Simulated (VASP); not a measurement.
# Sb (Pm-3m) in VASP: further runs

Sb is run at these levels: r2SCAN0, B3LYP, PBE-based screened hybrid with 25 % exact exchange, PBEsol-based screened hybrid with 25 % exact exchange; tasks: single point.

Everything below comes from runs of VASP 6.6.1. Logs are shortened: lines on timing, memory, paths and dates and some standing lists are left out, and cuts for length are marked.

### 1 The cell of the first run

Symmetry: Pm-3m, No. 221, cubic system. Conventional cell: a = 3.160 Å, b = 3.160 Å, c = 3.160 Å, α = 90.00°, β = 90.00°, γ = 90.00°. Within 4.2 Å of Sb (site symmetry m-3m) lie 6 Sb at 3.16 Å.

This isn't the form of Sb at room conditions, which is rhombohedral.

### 2 Single point, r2SCAN0

Input file POSCAR:

```
Sb
1.0
    3.1600000000      0.0000000000      0.0000000000
    0.0000000000      3.1600000000      0.0000000000
    0.0000000000      0.0000000000      3.1600000000
Sb
1
Direct
    0.0000000000      0.0000000000      0.0000000000
```

Input file INCAR.step1:

```
SYSTEM = Sb
PREC = Accurate ; ENCUT = 500
EDIFF = 1E-5 ; ISMEAR = -1
SIGMA = 0.05 ; LREAL = .FALSE.
LASPH = .TRUE. ; NELM = 300
ALGO = All ; ISIF = 2
LWAVE = .TRUE. ; LCHARG = .FALSE.
GGA = PE ; NBANDS = 8
GGA_COMPAT = .FALSE. ; ISEARCH = 1
KPAR = 4
```

Input file INCAR.step2:

```
SYSTEM = Sb
PREC = Accurate ; ENCUT = 500
EDIFF = 1E-6 ; ISMEAR = -1
SIGMA = 0.05 ; LREAL = .FALSE.
LASPH = .TRUE. ; NELM = 300
ALGO = All ; ISIF = 2
LWAVE = .FALSE. ; LCHARG = .FALSE.
METAGGA = R2SCAN ; LHFCALC = .TRUE.
AEXX = 0.25 ; LMIXTAU = .TRUE.
PRECFOCK = Normal ; ISTART = 1
NBANDS = 8 ; GGA_COMPAT = .FALSE.
ISEARCH = 1 ; KPAR = 4
```

Input file KPOINTS:

```
Automatic mesh
0
G
  5 5 5
  0 0 0
```

Potentials or basis: VASP PAW PBE potentials, release 64 (Sb).

Command:

```
$ cat potpaw_PBE.64/Sb/POTCAR > POTCAR
$ cp INCAR.step1 INCAR
$ mpirun -np 4 vasp_std > vasp.out
$ cp INCAR.step2 INCAR
$ mpirun -np 4 vasp_std > vasp.out
```

OUTCAR:

```text
SYSTEM = Sb
   PREC = Accurate
   ENCUT = 500
   EDIFF = 1E-6
   ISMEAR = -1
   LREAL = .FALSE.
   LASPH = .TRUE.
   NELM = 300
   ISIF = 2
   METAGGA = R2SCAN
   LHFCALC = .TRUE.
   AEXX = 0.25
   PRECFOCK = Normal
   ISTART = 1

 ion  position               nearest neighbor table
   1  0.000  0.000  0.000-

  LATTYP: Found a simple cubic cell.
 ALAT       =     3.1600000000

  Lattice vectors:

 A1 = (   3.1600000000,   0.0000000000,   0.0000000000)
 A2 = (   0.0000000000,   3.1600000000,   0.0000000000)
 A3 = (   0.0000000000,   0.0000000000,   3.1600000000)

Analysis of symmetry for initial positions (statically):
=====================================================================
 Subroutine PRICEL returns:
 Original cell was already a primitive cell.

 Routine SETGRP: Setting up the symmetry group for a
 simple cubic supercell.

 Subroutine GETGRP returns: Found 48 space group operations
 (whereof 48 operations were pure point group operations)
 out of a pool of 48 trial point group operations.

The static configuration has the point symmetry O_h .

Analysis of symmetry for dynamics (positions and initial velocities):
=====================================================================
 Subroutine PRICEL returns:
 Original cell was already a primitive cell.

 Routine SETGRP: Setting up the symmetry group for a
 simple cubic supercell.

 Subroutine GETGRP returns: Found 48 space group operations
 (whereof 48 operations were pure point group operations)
 out of a pool of 48 trial point group operations.

The dynamic configuration has the point symmetry O_h .

 Subroutine INISYM returns: Found 48 space group operations
 (whereof 48 operations are pure point group operations),
 and found     1 'primitive' translations

----------------------------------------------------------------------------------------

                                     Primitive cell

  volume of cell :      31.5545

  direct lattice vectors                    reciprocal lattice vectors
     3.160000000  0.000000000  0.000000000     0.316455696  0.000000000  0.000000000
     0.000000000  3.160000000  0.000000000     0.000000000  0.316455696  0.000000000
     0.000000000  0.000000000  3.160000000     0.000000000  0.000000000  0.316455696

  length of vectors
     3.160000000  3.160000000  3.160000000     0.316455696  0.316455696  0.316455696

  position of ions in fractional coordinates (direct lattice)
     0.000000000  0.000000000  0.000000000

  ion indices of the primitive-cell ions
   primitive index   ion index
                 1           1

----------------------------------------------------------------------------------------

 KPOINTS: Automatic mesh

Automatic generation of k-mesh.
 Grid dimensions read from file:
 generate k-points for:    5    5    5

 Generating k-lattice:

  Cartesian coordinates                     Fractional coordinates (reciprocal lattice)
     0.063291139  0.000000000  0.000000000     0.200000000  0.000000000  0.000000000
     0.000000000  0.063291139  0.000000000     0.000000000  0.200000000  0.000000000
     0.000000000  0.000000000  0.063291139     0.000000000  0.000000000  0.200000000

  Length of vectors
     0.063291139  0.063291139  0.063291139

  Shift w.r.t. Gamma in fractional coordinates (k-lattice)
     0.000000000  0.000000000  0.000000000

 Subroutine IBZKPT returns following result:
 ===========================================

 Found     10 irreducible k-points:

 Following reciprocal coordinates:
            Coordinates               Weight
  0.000000  0.000000  0.000000      1.000000
  0.200000  0.000000  0.000000      6.000000
  0.400000  0.000000  0.000000      6.000000
  0.200000  0.200000  0.000000     12.000000
  0.400000  0.200000  0.000000     24.000000
  0.400000  0.400000  0.000000     12.000000
  0.200000  0.200000  0.200000      8.000000
  0.400000  0.200000  0.200000     24.000000
  0.400000  0.400000  0.200000     24.000000
  0.400000  0.400000  0.400000      8.000000
   k-points           NKPTS =     10   k-points in BZ     NKDIM =    125   number of bands    NBANDS=      8
   number of dos      NEDOS =    301   number of ions     NIONS =      1
   total plane-waves  NPLWV =  13824
   dimension x,y,z NGX =    24 NGY =   24 NGZ =   24
   dimension x,y,z NGXF=    48 NGYF=   48 NGZF=   48
   ions per type =               1
   NGX,Y,Z   is equivalent  to a cutoff of  12.63, 12.63, 12.63 a.u.
   NGXF,Y,Z  is equivalent  to a cutoff of  25.25, 25.25, 25.25 a.u.
 SYSTEM =  Sb
   PREC   = accura    normal or accurate (medium, high low for compatibility)
   ISTART =      1    job   : 0-new  1-cont  2-samecut
   ICHARG =      0    charge: 1-file 2-atom 10-const
   ISPIN  =      1    spin polarized calculation?
   LNONCOLLINEAR =      F non collinear calculations
   LSORBIT =      F    spin-orbit coupling
   LASPH  =      T    aspherical Exc in radial PAW
[... 52 lines left out ...]
  ---------------------------------------------------
  ext. energy  EPLUGINS =         0.00000000
  ---------------------------------------------------
  free energy    TOTEN  =       -21.63171979 eV

  energy without entropy =      -21.62281614  energy(sigma->0) =      -21.62726796

 E-fermi :   6.3245     XC(G=0):  -7.7588

 val. band max:        5.9628202523   @ k =   0.2000   0.2000   0.0000
 cond. band min:       6.3133849284   @ k =   0.2000   0.2000   0.2000
 fundamental gap:      0.3505646761
 Fermi energy:         6.3245278101

 k-point     1 :       0.0000    0.0000    0.0000
  band No.  band energies     occupation
      1      -7.9857      2.00000
      2      10.1711      0.00000
      3      10.1716      0.00000
      4      10.1723      0.00000
      5      14.1383      0.00000
      6      14.1391      0.00000
      7      15.6861      0.00000
      8      25.2090      0.00000

 k-point     2 :       0.2000    0.0000    0.0000
  band No.  band energies     occupation
      1      -7.3700      2.00000
      2       4.9975      2.00000
      3      10.7848      0.00000
      4      10.7857      0.00000
      5      14.6432      0.00000
      6      15.6584      0.00000
      7      19.7631      0.00000
      8      22.3952      0.00000

 k-point     3 :       0.4000    0.0000    0.0000
  band No.  band energies     occupation
      1      -5.8300      2.00000
      2       0.4644      2.00000
      3      12.1072      0.00000
      4      12.1076      0.00000
      5      15.9237      0.00000
      6      17.3825      0.00000
      7      19.4597      0.00000
      8      19.4598      0.00000

 k-point     4 :       0.2000    0.2000    0.0000
  band No.  band energies     occupation
      1      -6.7523      2.00000
      2       5.4208      2.00000
      3       5.9628      1.99842
      4      11.4031      0.00000
      5      15.6214      0.00000
      6      17.9098      0.00000
      7      19.8030      0.00000
      8      21.0044      0.00000

 k-point     5 :       0.4000    0.2000    0.0000
  band No.  band energies     occupation
      1      -5.1984      2.00000
      2       1.0748      2.00000
      3       7.7293      0.00000
      4      12.6947      0.00000
      5      14.3181      0.00000
      6      17.2941      0.00000
      7      19.9031      0.00000
      8      20.2840      0.00000

 k-point     6 :       0.4000    0.4000    0.0000
  band No.  band energies     occupation
      1      -3.5701      2.00000
      2       2.2874      2.00000
      3       2.6531      2.00000
      4      10.6827      0.00000
      5      13.9425      0.00000
      6      18.8248      0.00000
      7      20.9283      0.00000
      8      21.0584      0.00000

 k-point     7 :       0.2000    0.2000    0.2000
  band No.  band energies     occupation
      1      -6.1332      2.00000
      2       6.3134      0.97006
      3       6.3333      0.90731
      4       7.4838      0.00000
      5      17.8434      0.00000
      6      18.7067      0.00000
      7      18.7082      0.00000
      8      20.2482      0.00000

 k-point     8 :       0.4000    0.2000    0.2000
  band No.  band energies     occupation
      1      -4.5663      2.00000
      2       1.6821      2.00000
      3       7.9280      0.00000
      4       8.7982      0.00000
      5      14.5344      0.00000
      6      15.3368      0.00000
      7      19.7553      0.00000
      8      21.2718      0.00000

 k-point     9 :       0.4000    0.4000    0.2000
  band No.  band energies     occupation
      1      -2.9314      2.00000
      2       2.8528      2.00000
      3       3.2260      2.00000
      4       9.7733      0.00000
      5      11.2561      0.00000
      6      16.2546      0.00000
      7      16.4782      0.00000
      8      20.8229      0.00000

 k-point    10 :       0.4000    0.4000    0.4000
  band No.  band energies     occupation
      1      -1.2327      2.00000
      2       4.0661      2.00000
      3       4.0665      2.00000
      4       4.9302      2.00000
      5      12.3415      0.00000
      6      13.0263      0.00000
      7      13.0271      0.00000
      8      17.1073      0.00000

------------------------ aborting loop because EDIFF is reached ----------------------------------------

  FORCE on cell =-STRESS in cart. coord.  units (eV):
  Direction    XX          YY          ZZ          XY          YZ          ZX
  --------------------------------------------------------------------------------------
  -------------------------------------------------------------------------------------
  Total       -1.1578965     -1.1578965     -1.1578965     -0.0000000     -0.0000000     -0.0000000
  in kB      -58.7921138    -58.7921138    -58.7921138     -0.0000000     -0.0000000     -0.0000000
  external PRESSURE =     -58.7921138 kB  Pullay stress =       0.0000000 kB

 VOLUME and BASIS-vectors are now :
 -----------------------------------------------------------------------------
  energy-cutoff  :      500.00
  volume of cell :       31.55
      direct lattice vectors                 reciprocal lattice vectors
     3.160000000  0.000000000  0.000000000     0.316455696  0.000000000  0.000000000
     0.000000000  3.160000000  0.000000000     0.000000000  0.316455696  0.000000000
     0.000000000  0.000000000  3.160000000     0.000000000  0.000000000  0.316455696

 POSITION                                       TOTAL-FORCE (eV/Angst)
 -----------------------------------------------------------------------------------
      0.00000      0.00000      0.00000         0.000000      0.000000      0.000000
 -----------------------------------------------------------------------------------
    total drift:                               -0.000000     -0.000000     -0.000000

  FREE ENERGIE OF THE ION-ELECTRON SYSTEM (eV)
  ---------------------------------------------------
  free  energy   TOTEN  =       -21.6317197851 eV

  energy  without entropy=      -21.6228161417  energy(sigma->0) =      -21.62726796
```

It took 43 s on 4 MPI ranks of Intel Xeon 6975P-C (Granite Rapids), shared host; peak memory 0.14 GiB.

Results:

```
Free energy            : -21.6317 eV
Pressure               : -5.9 GPa
Band gap on the k mesh : zero (an odd number of electrons rules out a gap without spin polarisation)
```

Levels at points of the mesh, in eV from the Fermi level:
```
           k point  band 1  band 2  band 3  band 4  band 5  band 6  band 7
(0.00, 0.00, 0.00)  -14.31    3.85    3.85    3.85    7.81    7.81    9.36
```

Caveat: the k points lie up to 0.40 Å⁻¹ apart, too coarse for converged energies and pressures of a metal; the PAW data sets were made with another functional, which shifts forces and pressure a little; spin-orbit coupling is left out, which moves the levels of the heavy elements; an odd number of electrons without spin polarisation forces a metal; a magnetic or distorted state may lie lower.

### 3 Single point, B3LYP

POSCAR is that of step 2.

Input file INCAR.step1:

```
PREC = Accurate
ENCUT = 400
EDIFF = 1E-5
ISMEAR = -1
SIGMA = 0.05
LREAL = F
LASPH = T
NELM = 120
ALGO = Normal
ISIF = 2
LWAVE = T
NBANDS = 8
GGA = PE
GGA_COMPAT = F
```

Input file INCAR.step2:

```
PREC = Accurate
ENCUT = 400
EDIFF = 1E-6
ISMEAR = -1
SIGMA = 0.05
LREAL = F
LASPH = T
NELM = 120
ALGO = Normal
ISIF = 2
LWAVE = F
LCHARG = T
GGA = B3
LHFCALC = T
AEXX = 0.2
AGGAX = 0.72
AGGAC = 0.81
ALDAC = 0.19
PRECFOCK = Normal
LELF = T
LVHAR = T
NBANDS = 8
ISTART = 1
GGA_COMPAT = F
```

Input file KPOINTS:

```
Automatic mesh
0
Gamma
  4 4 4
```

Potentials or basis: VASP PAW PBE potentials, release 64 (Sb).

Command:

```
$ cat potpaw_PBE.64/Sb/POTCAR > POTCAR
$ cp INCAR.step1 INCAR
$ mpirun -np 1 vasp_std > vasp.out
$ cp INCAR.step2 INCAR
$ mpirun -np 1 vasp_std > vasp.out
```

Run time: 45 s. Hardware: 1 thread of AMD EPYC 7R43 (Zen 3), shared host; peak memory 0.1 GiB.

It converged, with:

```yaml
Free_energy: -4.1397 eV
Pressure: -2.1 GPa
Band_gap_on_the_k_mesh: zero (an odd number of electrons rules out a gap without spin polarisation)
```

Levels at points of the mesh, in eV from the Fermi level:
| k point | band 1 | band 2 | band 3 | band 4 | band 5 |
| --- | --- | --- | --- | --- | --- |
| (0.00, 0.00, 0.00) | -13.76 | 3.38 | 3.38 | 3.38 | 7.37 |
| (0.50, 0.00, 0.00) | -11.38 | -6.36 | 5.38 | 5.38 | 9.39 |
| (0.50, 0.50, 0.00) | -8.76 | -4.26 | -4.26 | 2.97 | 7.33 |
| (0.50, 0.50, 0.50) | -5.86 | -2.35 | -2.35 | -2.35 | 5.53 |

Caveat: the k points lie up to 0.50 Å⁻¹ apart, too coarse for converged energies and pressures of a metal; the PAW data sets were made with another functional, which shifts forces and pressure a little; spin-orbit coupling is left out, which moves the levels of the heavy elements; an odd number of electrons without spin polarisation forces a metal; a magnetic or distorted state may lie lower.

### 4 Single point, PBE-based screened hybrid with 25 % exact exchange

POSCAR is that of step 3.

Input file INCAR.step1:

```
SYSTEM = Sb
PREC = Accurate
ENCUT = 400
EDIFF = 1E-5
ISMEAR = -1
SIGMA = 0.05
LREAL = .False.
LASPH = .True.
NELM = 120
ALGO = Normal
ISIF = 2
LWAVE = .True.
LCHARG = .False.
NBANDS = 8
GGA = PE
GGA_COMPAT = .False.
```

Input file INCAR.step2:

```
SYSTEM = Sb
PREC = Accurate
ENCUT = 400
EDIFF = 1E-6
ISMEAR = -1
SIGMA = 0.05
LREAL = .False.
LASPH = .True.
NELM = 120
ALGO = Normal
ISIF = 2
LWAVE = .False.
LCHARG = .False.
GGA = PE
LHFCALC = .True.
AEXX = 0.25
HFSCREEN = 0.3
PRECFOCK = Normal
NBANDS = 8
ISTART = 1
GGA_COMPAT = .False.
```

Input file KPOINTS:

```
regular mesh
0
Gamma
  4 4 4
  0 0 0
```

Command:

```
$ cat potpaw_PBE.64/Sb/POTCAR > POTCAR
$ cp INCAR.step1 INCAR
$ mpirun -np 1 vasp_std > vasp.out
$ cp INCAR.step2 INCAR
$ mpirun -np 1 vasp_std > vasp.out
```

It took 39 s on 1 thread of AMD EPYC 7R43 (Zen 3), shared host; peak memory 0.2 GiB.

Results (log left out):

| Quantity | Value |
| --- | --- |
| Free energy | -4.3602 eV |
| Pressure | -5.9 GPa |
| Band gap on the k mesh | zero (an odd number of electrons rules out a gap without spin polarisation) |

Levels at points of the mesh, in eV from the Fermi level:
```csv
k point,band 1,band 2,band 3,band 4,band 5,band 6
"(0.00, 0.00, 0.00)",-13.29,3.32,3.32,3.32,7.07,7.07
"(0.50, 0.00, 0.00)",-10.82,-5.90,5.34,5.34,9.14,11.01
"(0.50, 0.50, 0.00)",-8.15,-3.79,-3.79,2.52,7.34,12.88
"(0.50, 0.50, 0.50)",-5.20,-1.83,-1.83,-1.83,5.16,5.16
```

Caveat: the k points lie up to 0.50 Å⁻¹ apart, too coarse for converged energies and pressures of a metal; the PAW data sets were made with another functional, which shifts forces and pressure a little; spin-orbit coupling is left out, which moves the levels of the heavy elements; an odd number of electrons without spin polarisation forces a metal; a magnetic or distorted state may lie lower.

### 5 Single point, PBEsol-based screened hybrid with 25 % exact exchange

POSCAR is that of step 4.

Input file INCAR.step1:

```
  PREC = Accurate
  ENCUT = 400
  EDIFF = 1E-5
  ISMEAR = -1
  SIGMA = 0.05
  LREAL = F
  LASPH = T
  NELM = 120
  ALGO = Normal
  ISIF = 2
  LWAVE = T
  LCHARG = F
  NBANDS = 8
  GGA = PE
  GGA_COMPAT = F
```

Input file INCAR.step2:

```
  PREC = Accurate
  ENCUT = 400
  EDIFF = 1E-6
  ISMEAR = -1
  SIGMA = 0.05
  LREAL = F
  LASPH = T
  NELM = 120
  ALGO = Normal
  ISIF = 2
  LWAVE = F
  LCHARG = F
  GGA = PS
  LHFCALC = T
  AEXX = 0.25
  HFSCREEN = 0.207
  PRECFOCK = Normal
  NBANDS = 8
  ISTART = 1
  GGA_COMPAT = F
```

Input file KPOINTS:

```
regular mesh
0
Gamma
  4 4 4
```

Command:

```
$ cat potpaw_PBE.64/Sb/POTCAR > POTCAR
$ cp INCAR.step1 INCAR
$ mpirun -np 1 vasp_std > vasp.out
$ cp INCAR.step2 INCAR
$ mpirun -np 1 vasp_std > vasp.out
```

It took 42 s on 1 thread of AMD EPYC 7R43 (Zen 3), shared host; peak memory 0.2 GiB.

It converged, with:

```
Free energy            : -4.7994 eV
Pressure               : -7.6 GPa
Band gap on the k mesh : zero (an odd number of electrons rules out a gap without spin polarisation)
```

Levels at points of the mesh, in eV from the Fermi level:
| k point | band 1 | band 2 | band 3 | band 4 | band 5 | band 6 | band 7 |
| --- | --- | --- | --- | --- | --- | --- | --- |
| (0.00, 0.00, 0.00) | -13.53 | 3.36 | 3.36 | 3.36 | 7.18 | 7.18 | 8.34 |
| (0.50, 0.00, 0.00) | -11.05 | -6.11 | 5.44 | 5.44 | 9.31 | 11.07 | 11.73 |
| (0.50, 0.50, 0.00) | -8.33 | -3.92 | -3.92 | 2.55 | 7.46 | 13.05 | 13.73 |
| (0.50, 0.50, 0.50) | -5.32 | -1.91 | -1.91 | -1.91 | 5.24 | 5.24 | 5.24 |

Caveat: the k points lie up to 0.50 Å⁻¹ apart, too coarse for converged energies and pressures of a metal; the PAW data sets were made with another functional, which shifts forces and pressure a little; spin-orbit coupling is left out, which moves the levels of the heavy elements; an odd number of electrons without spin polarisation forces a metal; a magnetic or distorted state may lie lower.

### 6 Overview

| level | k mesh | cutoff (eV) | second try | share of exact exchange | screening parameter | gap on the mesh (eV) | pressure (GPa) |
| --- | --- | --- | --- | --- | --- | --- | --- |
| r2SCAN0 | 5 × 5 × 5 | 500 | not_converged | 0.25 | - | none | -5.9 |
| B3LYP | 4 × 4 × 4 | 400 | - | 0.2 | - | none | -2.1 |
| PBE-based screened hybrid with 25 % exact exchange | 4 × 4 × 4 | 400 | - | 0.25 | 0.3 1/Å | none | -5.9 |
| PBEsol-based screened hybrid with 25 % exact exchange | 4 × 4 × 4 | 400 | - | 0.25 | 0.207 1/Å | none | -7.6 |

Alike in all rows: task single point; potentials or basis VASP PAW PBE potentials, release 64 (Sb); no spin polarisation; cell as given; smearing fermi-dirac 0.05 eV.

Caveats: all runs use coarse meshes; the PAW data sets were made with another functional, which shifts forces and pressure a little; spin-orbit coupling is left out, which moves the levels of the heavy elements; an odd number of electrons without spin polarisation forces a metal; a magnetic or distorted state may lie lower.

Total energies depend on the potentials used, so only differences within one code and one set of settings carry meaning.

The gap in the log of VASP goes by the Fermi energy; the results here count the filled bands.